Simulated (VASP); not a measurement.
# GaO3 (Pm-3m) in VASP: further runs, part 2 of 2

VASP 6.6.1. Earlier steps stand in the parts before.

## 4. Relaxation of cell and atoms, PBE

This run uses another cell than the first one, of 12.81 Å³/atom.

File INCAR:

```
ALGO = Normal
EDIFF = 1E-7
EDIFFG = -0.08
ENCUT = 600
GGA = PE
GGA_COMPAT = False
IBRION = 2
ISIF = 3
ISMEAR = 0
LASPH = True
LCHARG = False
LREAL = False
LWAVE = False
NELM = 120
NELMIN = 4
NSW = 36
PREC = Accurate
SIGMA = 0.2
```

File KPOINTS:

```
k-points
0
Gamma
  5 5 5
```

File POSCAR:

```
GaO3
1.0
    3.7144186900      0.0000000000      0.0000000000
    0.0000000000      3.7144186900      0.0000000000
    0.0000000000      0.0000000000      3.7144186900
Ga O
1 3
Direct
    0.5000000000      0.5000000000      0.5000000000
    0.0000000000      0.5000000000      0.5000000000
    0.5000000000      0.0000000000      0.5000000000
    0.5000000000      0.5000000000      0.0000000000
```

On the command line:

```
$ cat potpaw_PBE.64/Ga_d/POTCAR potpaw_PBE.64/O/POTCAR > POTCAR
$ mpirun -np 1 vasp_std > vasp.out
```

Wall time 36 s (1 thread of Intel Xeon 8481C, shared host); peak memory 0.17 GiB.

The run converged. Its results:

* Free energy: -17.6852 eV
* Relaxed volume: 14.46 Å³/atom
* Relaxed cell: a = 3.867 Å, b = 3.867 Å, c = 3.867 Å, α = 90.00°, β = 90.00°, γ = 90.00°
* Space group after relaxing (to 0.1 Å): Pm-3m (No. 221)
* Energy gained by relaxing: 70.9 meV/atom
* Ionic steps: 3
* Pressure after relaxing: 0.1 GPa
* Band gap on the k mesh: zero (an odd number of electrons rules out a gap without spin polarisation)

The path:
```tsv
step	energy change (eV)	largest force (eV/Å)	pressure (GPa)	volume (Å³)
1	0.0000	0.0000	15.20	51.25
2	-0.2419	0.0000	-4.39	60.80
3	-0.2838	0.0000	0.05	57.84
```

Final structure:
```xyz
4
Lattice="3.8673 0.0000 0.0000 0.0000 3.8673 0.0000 0.0000 0.0000 3.8673" Properties=species:S:1:pos:R:3 pbc="T T T"
Ga    1.9336    1.9336    1.9336
O     0.0000    1.9336    1.9336
O     1.9336    0.0000    1.9336
O     1.9336    1.9336    0.0000
```

Levels at points of the mesh, in eV from the Fermi level:
| k point | band 14 | band 15 | band 16 | band 17 | band 18 | band 19 |
| --- | --- | --- | --- | --- | --- | --- |
| (0.00, 0.00, 0.00) | -0.28 | -0.14 | -0.14 | -0.14 | 4.63 | 8.77 |

Caveat: an odd number of electrons without spin polarisation forces a metal; a magnetic or distorted state may lie lower.

## 5. Relaxation of cell and atoms, PBE

This run uses another cell than the first one, of 10.96 Å³/atom.

File INCAR:

```
PREC = Accurate
ENCUT = 600
EDIFF = 1E-7
ISMEAR = 0
SIGMA = 0.2
LREAL = False
LASPH = True
NELM = 120
ALGO = Normal
ISIF = 3
LWAVE = False
LCHARG = False
GGA = PE
IBRION = 2
NSW = 36
EDIFFG = -0.08
GGA_COMPAT = False
NELMIN = 4
```

File KPOINTS:

```
regular mesh
0
Gamma
  6 6 6
```

File POSCAR:

```
GaO3
1.0
    3.5260424500      0.0000000000      0.0000000000
    0.0000000000      3.5260424500      0.0000000000
    0.0000000000      0.0000000000      3.5260424500
Ga O
1 3
Direct
    0.0000000000      0.0000000000      0.0000000000
    0.0000000000      0.5000000000      0.5000000000
    0.5000000000      0.0000000000      0.5000000000
    0.5000000000      0.5000000000      0.0000000000
```

Potentials or basis: VASP PAW PBE potentials, release 64 (Ga_d, O).

On the command line:

```
$ cat potpaw_PBE.64/Ga_d/POTCAR potpaw_PBE.64/O/POTCAR > POTCAR
$ mpirun -np 1 vasp_std > vasp.out
```

OUTCAR:

```text
PREC = Accurate
   ENCUT = 600
   EDIFF = 1E-7
   ISMEAR = 0
   LREAL = False
   LASPH = True
   NELM = 120
   ISIF = 3
   GGA = PE
   IBRION = 2
   NSW = 36
   EDIFFG = -0.08
   NELMIN = 4

 ion  position               nearest neighbor table
   1  0.000  0.000  0.000-
   2  0.000  0.500  0.500-
   3  0.500  0.000  0.500-
   4  0.500  0.500  0.000-

  LATTYP: Found a simple cubic cell.
 ALAT       =     3.5260424500

  Lattice vectors:

 A1 = (   3.5260424500,   0.0000000000,   0.0000000000)
 A2 = (   0.0000000000,   3.5260424500,   0.0000000000)
 A3 = (   0.0000000000,   0.0000000000,   3.5260424500)

Analysis of symmetry for initial positions (statically):
=====================================================================
 Subroutine PRICEL returns:
 Original cell was already a primitive cell.

 Routine SETGRP: Setting up the symmetry group for a
 simple cubic supercell.

[... 210 lines left out ...]
  free energy    TOTEN  =       -15.48072178 eV

  energy without entropy =      -15.37237688  energy(sigma->0) =      -15.42654933

 E-fermi :   5.0124     XC(G=0): -12.4482

 val. band max:        5.0084667792   @ k =   0.5000   0.3333   0.1667
 cond. band min:       5.0300978853   @ k =   0.5000   0.0000   0.0000
 fundamental gap:      0.0216311061
 Fermi energy:         5.0124148431

 k-point     1 :       0.0000    0.0000    0.0000
  band No.  band energies     occupation
      1     -15.4626      2.00000
      2     -11.2758      2.00000
      3     -11.2758      2.00000
      4      -9.5522      2.00000
      5      -9.5522      2.00000
      6      -9.5522      2.00000
[... 417 lines left out ...]
      6      -9.1936      2.00000
[... 11 lines left out ...]
     18       5.7148      0.00000
     19      16.1996      0.00000

------------------------ aborting loop because EDIFF is reached ----------------------------------------

  FORCE on cell =-STRESS in cart. coord.  units (eV):
  Direction    XX          YY          ZZ          XY          YZ          ZX
  --------------------------------------------------------------------------------------
  -------------------------------------------------------------------------------------
  Total        0.0030819      0.0030819      0.0030819      0.0000000      0.0000000     -0.0000000
  in kB        0.1380373      0.1380373      0.1380373      0.0000000      0.0000000     -0.0000000
  external PRESSURE =       0.1380373 kB  Pullay stress =       0.0000000 kB

 VOLUME and BASIS-vectors are now :
 -----------------------------------------------------------------------------
  energy-cutoff  :      600.00
  volume of cell :       35.77
      direct lattice vectors                 reciprocal lattice vectors
     3.294922786 -0.000000000 -0.000000000     0.303497249 -0.000000000  0.000000000
     0.000000000  3.294922786 -0.000000000     0.000000000  0.303497249 -0.000000000
    -0.000000000  0.000000000  3.294922786     0.000000000  0.000000000  0.303497249

 POSITION                                       TOTAL-FORCE (eV/Angst)
 -----------------------------------------------------------------------------------
      0.00000      0.00000      0.00000         0.000000     -0.000000      0.000000
     -0.00000      1.64746      1.64746         0.000000      0.000000      0.000000
      1.64746      0.00000      1.64746        -0.000000      0.000000      0.000000
      1.64746      1.64746     -0.00000        -0.000000     -0.000000      0.000000
 -----------------------------------------------------------------------------------
    total drift:                               -0.000000      0.000000      0.000000

  FREE ENERGIE OF THE ION-ELECTRON SYSTEM (eV)
  ---------------------------------------------------
  free  energy   TOTEN  =       -15.4807217816 eV

  energy  without entropy=      -15.3723768787  energy(sigma->0) =      -15.42654933

 reached required accuracy - stopping structural energy minimisation
```

OSZICAR:

```text
N       E                     dE             d eps       ncg     rms          rms(c)
DAV:   1     0.318399436208E+03    0.31840E+03   -0.17696E+04   831   0.274E+03
DAV:   2     0.188632433778E+02   -0.29954E+03   -0.28919E+03   891   0.580E+02
DAV:   3    -0.150305384702E+02   -0.33894E+02   -0.31302E+02   883   0.156E+02
[... 21 lines left out ...]
DAV:   8    -0.154807246888E+02    0.16580E-05   -0.23708E-05   955   0.122E-01    0.115E-02
DAV:   9    -0.154807218570E+02    0.28318E-05   -0.10781E-05   945   0.341E-02    0.916E-04
DAV:  10    -0.154807220338E+02   -0.17680E-06   -0.35015E-07   722   0.652E-03    0.131E-03
DAV:  11    -0.154807218346E+02    0.19922E-06   -0.39180E-08   407   0.384E-03    0.617E-04
DAV:  12    -0.154807217816E+02    0.53040E-07   -0.75462E-08   416   0.268E-03
   2 F= -.15480722E+02 E0= -.15426549E+02  d E =-.616568E+00
```

CONTCAR:

```text
GaO3
   1.00000000000000
     3.2949227860723678   -0.0000000000000000   -0.0000000000000000
     0.0000000000000000    3.2949227860723678   -0.0000000000000000
    -0.0000000000000000    0.0000000000000000    3.2949227860723678
  Ga              O
     1     3
Direct
     0.0000000000000000    0.0000000000000000    0.0000000000000000
     0.0000000000000000    0.5000000000000000    0.5000000000000000
     0.5000000000000000    0.0000000000000000    0.5000000000000000
     0.5000000000000000    0.5000000000000000    0.0000000000000000

  0.00000000E+00  0.00000000E+00  0.00000000E+00
  0.00000000E+00  0.00000000E+00  0.00000000E+00
  0.00000000E+00  0.00000000E+00  0.00000000E+00
  0.00000000E+00  0.00000000E+00  0.00000000E+00
```

Wall time 36 s (1 thread of Intel Xeon 8481C, shared host); peak memory 0.17 GiB.

Results:

```
Free energy                           : -15.4807 eV
Relaxed volume                        : 8.94 Å³/atom
Relaxed cell                          : a = 3.295 Å, b = 3.295 Å, c = 3.295 Å, α = 90.00°, β = 90.00°, γ = 90.00°
Space group after relaxing (to 0.1 Å) : Pm-3m (No. 221)
Energy gained by relaxing             : 154.1 meV/atom
Ionic steps                           : 2
Pressure after relaxing               : 0.0 GPa
Band gap on the k mesh                : zero (an odd number of electrons rules out a gap without spin polarisation)
```

The path:
```csv
step,energy change (eV),largest force (eV/Å),pressure (GPa),volume (Å³)
1,0.0000,0.0000,-19.86,43.84
2,-0.6166,0.0000,0.01,35.77
```

Final structure:
```xyz
4
Lattice="3.2949 0.0000 0.0000 0.0000 3.2949 0.0000 0.0000 0.0000 3.2949" Properties=species:S:1:pos:R:3 pbc="T T T"
Ga    0.0000    0.0000    0.0000
O     0.0000    1.6475    1.6475
O     1.6475    0.0000    1.6475
O     1.6475    1.6475    0.0000
```

Levels at points of the mesh, in eV from the Fermi level:
| k point | band 13 | band 14 | band 15 | band 16 | band 17 | band 18 |
| --- | --- | --- | --- | --- | --- | --- |
| (0.00, 0.00, 0.00) | -1.44 | -1.44 | -1.20 | 0.30 | 0.30 | 0.30 |
| (0.50, 0.00, 0.00) | -2.99 | -2.19 | -1.83 | 0.02 | 0.02 | 3.94 |
| (0.50, 0.50, 0.00) | -2.29 | -2.29 | -1.96 | 0.38 | 0.65 | 3.32 |
| (0.50, 0.50, 0.50) | -1.55 | 0.38 | 0.38 | 0.38 | 0.70 | 0.70 |

Caveat: the volume moved by over 15 % at a fixed basis, so the end points are rough; an odd number of electrons without spin polarisation forces a metal; a magnetic or distorted state may lie lower.

## 6. Overview

```tsv
task	cell	k mesh	gap on the mesh (eV)	pressure (GPa)	relaxed volume (Å³/atom)
relaxation of cell and atoms	relaxed from a = 3.569 Å, 4 atoms, atomic positions A	6 × 6 × 6	none	0.0	8.94
single point	a = 3.859 Å, 4 atoms, atomic positions B	5 × 5 × 5	none	0.5	-
relaxation of cell and atoms	relaxed from a = 3.714 Å, 4 atoms, atomic positions B	5 × 5 × 5	none	0.1	14.46
relaxation of cell and atoms	relaxed from a = 3.526 Å, 4 atoms, atomic positions A	6 × 6 × 6	none	0.0	8.94
```

Alike in all rows: level PBE; potentials or basis VASP PAW PBE potentials, release 64 (Ga_d, O); no spin polarisation; cutoff (eV) 600; smearing gaussian 0.2 eV.

Caveats: an odd number of electrons without spin polarisation forces a metal; a magnetic or distorted state may lie lower; the volume moved by over 15 % at a fixed basis, so the end points are rough (at least some runs).

Total energies depend on the potentials used, so only differences within one code and one set of settings carry meaning.

The gap in the log of VASP goes by the Fermi energy; the results here count the filled bands.